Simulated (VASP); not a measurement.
A run of VASP 6.6.1:

The input INCAR:

```
SYSTEM = Ag
PREC     = Accurate       ! precision mode
ENCUT    = 500            ! plane-wave cutoff, eV
EDIFF    = 1E-6           ! SCF threshold, eV
ISMEAR   = -1             ! smearing method
SIGMA    = 0.1            ! smearing width, eV
LREAL    = .FALSE.        ! projectors in reciprocal space
LASPH    = .TRUE.         ! aspherical terms in the spheres
NELM     = 120            ! most SCF steps
ALGO     = Normal         ! electronic algorithm
ISIF     = 2              ! what is computed and relaxed
LWAVE    = .FALSE.        ! write WAVECAR
LCHARG   = .FALSE.        ! write CHGCAR
NBANDS   = 12             ! bands
GGA_COMPAT= .FALSE.
```

KPOINTS

```
regular mesh
0
G
  17 17 17
  0 0 0
```

File POSCAR:

```
Ag
1.0
    0.0000000000      2.0002090785      2.0002090785
    2.0002090785      0.0000000000      2.0002090785
    2.0002090785      2.0002090785      0.0000000000
Ag
1
Direct
    0.0000000000      0.0000000000      0.0000000000
```

Potentials or basis: VASP PAW LDA potentials, release 64 (Ag).

The run is started by

```console
$ cat potpaw_LDA.64/Ag/POTCAR > POTCAR
$ mpirun -np 1 vasp_std > vasp.out
```

Hardware: 1 thread of Intel Xeon 8481C, on a shared host.

How long does it take, and how much memory?

It took 19 s on 1 thread of Intel Xeon 8481C (shared host), peak memory 0.15 GiB. Counts: scf iterations 11, k points 165.
